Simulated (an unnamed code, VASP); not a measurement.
## TiSi: VASP beside the unnamed code

```xyz
2
Lattice="1.8096 -2.0951 -0.0055 1.8309 2.1134 -0.0030 -0.0089 0.0022 3.7788" Properties=species:S:1:pos:R:3 pbc="T T T"
Ti    1.8104    0.0334   -0.0619
Si   -0.0784    0.0550    1.8888
```

Change from the starting cell: all atoms moved at random (sigma 0.07 Å), cell strained at random (1 %).

Alike in both runs: task single point; functional PBEsol; k mesh 10 × 10 × 8; occupations gaussian, width 0.1 eV; no spin polarisation.

|  | VASP | unnamed code |
| --- | --- | --- |
| version | VASP 6.6.1 | unnamed code |
| potentials or method | VASP PAW PBE potentials, release 64 (Ti_sv, Si), cutoff 520 eV | scalar-relativistic, plane waves, PAW |
| valence electrons in the cell | 16 | 16 |

```tsv
	VASP	unnamed code	unnamed code less VASP
gap on the k mesh at the Fermi level (eV)	none	none	-
pressure (GPa)	-2.5	-2.5	-0.05
traceless stress, the component that is largest in VASP (GPa)	1.36	1.30	-0.062
rms of the force components (eV/Å)	0.354	0.353	-0.0012
```

VASP's potentials were made for PBE, not for PBEsol. Atom by atom the forces differ by 0.001 eV/Å (rms over components). A gap of «none» marks a metal or a gap that the smearing closes. The functional is the same, so the differences come from potentials, cutoffs and numerics.
